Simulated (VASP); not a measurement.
# Cr (I4/mmm) in VASP: single point with PBE

Aim: the single point of Cr with PBE.

All numbers are computed with VASP 6.6.1; they aren't measurements. Logs are shortened: lines on timing, memory, paths and dates and some standing lists are left out, and cuts for length are marked.

## 1. The cell of the first run

It takes space group I4/mmm (No. 139, tetragonal). The conventional cell has a = 2.361 Å, b = 2.361 Å, c = 4.239 Å, α = 90.00°, β = 90.00°, γ = 90.00°. Within 3.1 Å of Cr (site symmetry 4/mmm) lie 12 Cr at 2.36 to 2.70 Å.

## 2. Single point, PBE

INCAR reads:

```
PREC = Accurate
ENCUT = 520
EDIFF = 1E-7
ISMEAR = 0
SIGMA = 0.1
LREAL = F
LASPH = T
NELM = 80
ALGO = Fast
ISIF = 2
LWAVE = F
LCHARG = F
GGA = PE
NBANDS = 12
```

KPOINTS reads:

```
regular mesh
0
Gamma
  32 32 32
```

POSCAR reads:

```
Cr
1.0
   -1.1806045589      1.1806045589      2.1194741840
    1.1806045589     -1.1806045589      2.1194741840
    1.1806045589      1.1806045589     -2.1194741840
Cr
1
Direct
    0.0000000000      0.0000000000      0.0000000000
```

Potentials or basis: VASP PAW PBE potentials, release 64 (Cr_pv).

The run is started by

```
> cat potpaw_PBE.64/Cr_pv/POTCAR > POTCAR
> mpirun -np 1 vasp_std > vasp.out
```

OUTCAR:

```text
PREC = Accurate
   ENCUT = 520
   EDIFF = 1E-7
   ISMEAR = 0
   LREAL = F
   LASPH = T
   NELM = 80
   ISIF = 2
   GGA = PE

 ion  position               nearest neighbor table
   1  0.000  0.000  0.000-

  LATTYP: Found a body centered tetragonal cell.
 ALAT       =     2.3612091178
 C/A-ratio  =     1.7952447905

  Lattice vectors:

 A1 = (  -1.1806045589,   1.1806045589,   2.1194741840)
 A2 = (   1.1806045589,  -1.1806045589,   2.1194741840)
 A3 = (   1.1806045589,   1.1806045589,  -2.1194741840)

Analysis of symmetry for initial positions (statically):
=====================================================================
 Subroutine PRICEL returns:
 Original cell was already a primitive cell.

 Routine SETGRP: Setting up the symmetry group for a
 body centered tetragonal supercell.

 Subroutine GETGRP returns: Found 16 space group operations
 (whereof 16 operations were pure point group operations)
 out of a pool of 16 trial point group operations.

The static configuration has the point symmetry D_4h.

Analysis of symmetry for dynamics (positions and initial velocities):
=====================================================================
 Subroutine PRICEL returns:
 Original cell was already a primitive cell.

 Routine SETGRP: Setting up the symmetry group for a
 body centered tetragonal supercell.

 Subroutine GETGRP returns: Found 16 space group operations
 (whereof 16 operations were pure point group operations)
 out of a pool of 16 trial point group operations.

The dynamic configuration has the point symmetry D_4h.

 Subroutine INISYM returns: Found 16 space group operations
 (whereof 16 operations are pure point group operations),
 and found     1 'primitive' translations

----------------------------------------------------------------------------------------

                                     Primitive cell

  volume of cell :      11.8167

  direct lattice vectors                    reciprocal lattice vectors
    -1.180604559  1.180604559  2.119474184     0.000000000  0.423511832  0.235907568
     1.180604559 -1.180604559  2.119474184     0.423511832  0.000000000  0.235907568
     1.180604559  1.180604559 -2.119474184     0.423511832  0.423511832  0.000000000

  length of vectors
     2.698115095  2.698115095  2.698115095     0.484783099  0.484783099  0.598936177

  position of ions in fractional coordinates (direct lattice)
     0.000000000  0.000000000  0.000000000

  ion indices of the primitive-cell ions
   primitive index   ion index
                 1           1

----------------------------------------------------------------------------------------

 KPOINTS: regular mesh

Automatic generation of k-mesh.
 Grid dimensions read from file:
 generate k-points for:   32   32   32

 Generating k-lattice:

  Cartesian coordinates                     Fractional coordinates (reciprocal lattice)
     0.000000000  0.013234745  0.007372111     0.031250000  0.000000000  0.000000000
     0.013234745  0.000000000  0.007372111     0.000000000  0.031250000  0.000000000
     0.013234745  0.013234745  0.000000000     0.000000000  0.000000000  0.031250000

  Length of vectors
     0.015149472  0.015149472  0.018716756

  Shift w.r.t. Gamma in fractional coordinates (k-lattice)
     0.000000000  0.000000000  0.000000000

 Subroutine IBZKPT returns following result:
 ===========================================

 Found   2393 irreducible k-points:

 Following reciprocal coordinates:
            Coordinates               Weight
  0.000000  0.000000  0.000000      1.000000
  0.031250  0.000000 -0.000000      8.000000
  0.062500  0.000000 -0.000000      8.000000
  0.093750  0.000000 -0.000000      8.000000
  0.125000  0.000000 -0.000000      8.000000
  0.156250  0.000000 -0.000000      8.000000
[... 16 lines left out ...]
  0.187500  0.031250 -0.000000     16.000000
  0.218750  0.031250 -0.000000     16.000000
 [... further k-points ...]
   k-points           NKPTS =   2393   k-points in BZ     NKDIM =   2393   number of bands    NBANDS=     12
   number of dos      NEDOS =    301   number of ions     NIONS =      1
   total plane-waves  NPLWV =   8000
   dimension x,y,z NGX =    20 NGY =   20 NGZ =   20
   dimension x,y,z NGXF=    40 NGYF=   40 NGZF=   40
   ions per type =               1
   NGX,Y,Z   is equivalent  to a cutoff of  12.32, 12.32, 12.32 a.u.
   NGXF,Y,Z  is equivalent  to a cutoff of  24.65, 24.65, 24.65 a.u.
 SYSTEM =  unknown system
   PREC   = accura    normal or accurate (medium, high low for compatibility)
   ISTART =      0    job   : 0-new  1-cont  2-samecut
   ICHARG =      2    charge: 1-file 2-atom 10-const
   ISPIN  =      1    spin polarized calculation?
   LNONCOLLINEAR =      F non collinear calculations
   LSORBIT =      F    spin-orbit coupling
   LASPH  =      T    aspherical Exc in radial PAW
   ENCUT  =  520.0 eV  38.22 Ry    6.18 a.u.   5.02  5.02  5.02*2*pi/ulx,y,z
   NELM   =     80;   NELMIN=  2; NELMDL= -5     # of ELM steps
   EDIFF  = 0.1E-06   stopping-criterion for ELM
   LREAL  =      F    real-space projection
   EDIFFG = 0.1E-05   stopping-criterion for IOM
   NSW    =      0    number of steps for IOM
   IBRION =     -1    ionic relax: 0-MD 1-quasi-New 2-CG
   NFREE  =      0    steps in history (QN), initial steepest desc. (CG)
   ISIF   =      2    stress and relaxation
   ISYM   =      2    0-nonsym 1-usesym 2-fastsym
   POTIM  = 0.5000    time-step for ionic-motion
   TEBEG  =    0.0;   TEEND  =   0.0 temperature during run
   PSTRESS=    0.0 pullay stress
   NELECT =      12.0000    total number of electrons
   NUPDOWN=      -1.0000    fix difference up-down
   EMIN   =  10.00;   EMAX   =-10.00  energy-range for DOS
   EFERMI =   0.00;   METHOD = LEGACY
   ISMEAR =     0;   SIGMA  =   0.10  broadening in eV -4-tet -1-fermi 0-gaus
   EFERMI_NEDOS =   21; number of points for ismear=-14 and -15
   IALGO  =     68    algorithm
   IMIX   =      4    mixing-type and parameters
     AMIX     =   0.40;   BMIX     =  1.00
     AMIX_MAG =   1.60;   BMIX_MAG =  1.00
  volume/ion in A,a.u.               =      11.82        79.74
  Fermi-wavevector in a.u.,A,eV,Ry     =   1.645519  3.109580 36.840941  2.707733
  Thomas-Fermi vector in A             =   2.735302
   LORBIT       =      0    0 simple, 1 ext, 2 COOP (PROOUT), +10 PAW based schemes
   GGA     = PE    functional components
   LHFCALC =     F    Hartree Fock is set to
   AEXX    =    0.0000 exact exchange contribution
   IVDW    =     0    specifies the selected vdW correction
   LEPSILON=     F    determine dielectric tensor
   LRPA    =     F    only Hartree local field effects (RPA)
 non-spin polarized calculation
 RMM-DIIS sequential band-by-band and
 Gauss-broadening in eV      SIGMA  =   0.10
  energy-cutoff  :      520.00
  volume of cell :       11.82
 maximum number of plane-waves:       337
   NGX = 11   NGY = 11   NGZ = 11

 number of electron      12.0000002 magnetization

 Free energy of the ion-electron system (eV)
  ---------------------------------------------------
  ext. energy  EPLUGINS =         0.00000000
  ---------------------------------------------------
  free energy    TOTEN  =        -9.25510700 eV

  energy without entropy =       -9.24989702  energy(sigma->0) =       -9.25250201

 E-fermi :  10.7255     XC(G=0): -13.5193

 val. band max:       10.7252334904   @ k =   0.3437   0.1563   0.0937
 cond. band min:      10.7254873764   @ k =   0.2500   0.1563   0.0312
 fundamental gap:      0.0002538859
 Fermi energy:        10.7254705334

 k-point     1 :       0.0000    0.0000    0.0000
  band No.  band energies     occupation
      1     -32.1605      2.00000
      2     -31.9281      2.00000
      3     -31.9281      2.00000
      4       2.9108      2.00000
      5       8.5361      2.00000
      6      10.0350      2.00000
      7      10.9145      0.00751
      8      10.9145      0.00751
      9      12.8094      0.00000
     10      17.8762      0.00000
     11      31.2881      0.00000
     12      31.4214      0.00000

 k-point     2 :       0.0312    0.0000   -0.0000
  band No.  band energies     occupation
      1     -32.1625      2.00000
      2     -31.9379      2.00000
      3     -31.9279      2.00000
      4       2.9518      2.00000
      5       8.5510      2.00000
      6      10.0403      2.00000
      7      10.8894      0.02044
      8      10.9259      0.00459
      9      12.7926      0.00000
     10      17.8762      0.00000
     11      31.2833      0.00000
     12      31.4113      0.00000

 k-point     3 :       0.0625    0.0000   -0.0000
  band No.  band energies     occupation
      1     -32.1687      2.00000
      2     -31.9665      2.00000
      3     -31.9272      2.00000
      4       3.0738      2.00000
      5       8.5939      2.00000
      6      10.0540      2.00000
      7      10.8206      0.17840
      8      10.9594      0.00094
      9      12.7434      0.00000
     10      17.8762      0.00000
     11      31.2241      0.00000
     12      31.3971      0.00000
[... 286 lines left out ...]
 k-point    23 :       0.1875    0.0313   -0.0000
  band No.  band energies     occupation
      1     -32.3152      2.00000
      2     -32.1657      2.00000
      3     -31.9329      2.00000
      4       4.4007      2.00000
      5       8.8960      2.00000
      6       9.7066      2.00000
      7      10.9044      0.01140
      8      11.2780      0.00000
      9      12.3521      0.00000
     10      17.8759      0.00000
     11      28.6761      0.00000
     12      30.7131      0.00000

 k-point    24 :       0.2188    0.0313   -0.0000
  band No.  band energies     occupation
      1     -32.3980      2.00000
      2     -32.1952      2.00000
      3     -31.9309      2.00000
      4       4.8260      2.00000
      5       8.9839      2.00000
      6       9.5355      2.00000
      7      11.0987      0.00000
      8      11.3425      0.00000
      9      12.2761      0.00000
     10      17.8757      0.00000
     11      27.5939      0.00000
     12      30.3031      0.00000

 [... further k-points ...]

------------------------ aborting loop because EDIFF is reached ----------------------------------------

  FORCE on cell =-STRESS in cart. coord.  units (eV):
  Direction    XX          YY          ZZ          XY          YZ          ZX
  --------------------------------------------------------------------------------------
  -------------------------------------------------------------------------------------
  Total       -0.0376604     -0.0376604     -0.0195000      0.0000000     -0.0000000      0.0000000
  in kB       -5.1062014     -5.1062014     -2.6439244      0.0000000     -0.0000000      0.0000000
  external PRESSURE =      -4.2854424 kB  Pullay stress =       0.0000000 kB

 VOLUME and BASIS-vectors are now :
 -----------------------------------------------------------------------------
  energy-cutoff  :      520.00
  volume of cell :       11.82
      direct lattice vectors                 reciprocal lattice vectors
    -1.180604559  1.180604559  2.119474184     0.000000000  0.423511832  0.235907568
     1.180604559 -1.180604559  2.119474184     0.423511832  0.000000000  0.235907568
     1.180604559  1.180604559 -2.119474184     0.423511832  0.423511832  0.000000000

 POSITION                                       TOTAL-FORCE (eV/Angst)
 -----------------------------------------------------------------------------------
      0.00000      0.00000      0.00000         0.000000     -0.000000      0.000000
 -----------------------------------------------------------------------------------
    total drift:                                0.000000     -0.000000      0.000000

  FREE ENERGIE OF THE ION-ELECTRON SYSTEM (eV)
  ---------------------------------------------------
  free  energy   TOTEN  =        -9.2551069959 eV

  energy  without entropy=       -9.2498970169  energy(sigma->0) =       -9.25250201
```

It took 9.1 min on 1 thread of Intel Xeon 8259CL, shared host; peak memory 0.43 GiB.

Results:

```yaml
Free_energy: -9.2551 eV
Pressure: -0.4 GPa
Band_gap_on_the_k_mesh: zero (bands 6 and 7 overlap by 1.89 eV)
```

Levels at points of the mesh, in eV from the Fermi level:
```
           k point  band 4  band 5  band 6  band 7  band 8  band 9
(0.00, 0.00, 0.00)   -7.81   -2.19   -0.69    0.19    0.19    2.08
(0.50, 0.00, 0.00)   -4.27   -1.86    0.15    0.73    1.89    2.35
(0.50, 0.50, 0.00)   -4.55   -3.44    1.35    1.77    3.46    5.52
(0.50, 0.50, 0.50)   -4.46   -3.50    0.21    2.32    2.32    2.45
```

Caveat: the run has no spin polarisation. Spin polarisation is off, so any magnetic state and its effect on volume and gap are missing.
